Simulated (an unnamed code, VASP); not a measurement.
**Sn3Br in VASP and in the unnamed code**

```
Sn Br
1.0
     3.34248   -0.00398    0.12049
    -0.00935    5.95566   -0.01781
     0.22285   -2.70607   12.30377
Sn Br
6 2
Direct
  0.26272 0.42866 0.00130
  0.00089 0.19505 0.49869
  0.53465 0.08052 0.28103
  0.25058 0.81045 0.74511
  0.69025 0.55110 0.22334
  0.91217 0.31703 0.75887
  0.06498 0.70321 0.50934
  0.28376 0.91398 0.98232
```

Change from the starting cell: the structure that the rattled cell fell into.

Alike in both runs: functional PBE; k mesh 6 × 4 × 2; occupations gaussian, width 0.1 eV; no spin polarisation.

The unnamed code relaxed the structure, and its values are those at the end. VASP's run is a single point on that final structure, the one shown.

|  | VASP | unnamed code |
| --- | --- | --- |
| version | VASP 6.6.1 | unnamed code |
| potentials or method | VASP PAW PBE potentials, release 64 (Sn_d, Br), cutoff 520 eV | scalar-relativistic, plane waves, PAW |
| valence electrons in the cell | 98 | 98 |

```csv
,VASP,unnamed code,unnamed code less VASP
gap on the k mesh at the Fermi level (eV),none,none,-
pressure (GPa),0.0,0.0,+0.03
rms of the force components (eV/Å),0.004,0.005,+0.0008
```

A gap of «none» marks a metal or a gap that the smearing closes.

Time and hardware:

|  | VASP | unnamed code |
| --- | --- | --- |
| wall time | not given | 129 s |
| run on | 1 core | 1 thread |
| processor | Intel Xeon 6975P-C (Granite Rapids) | Intel Xeon 6975P-C (Granite Rapids) |
| launch command | `mpirun -np 1 vasp_std > vasp.out` | `dft run input.yaml --threads 1 --pin off --max-ram 2560MiB --backend cpu --events-out ev --progress --plain --runs-dir out` |

Each time is that of a single run on a shared host, so it is rough. The unnamed code's time covers its whole relaxation, of 8 steps. The unnamed code was a development build.
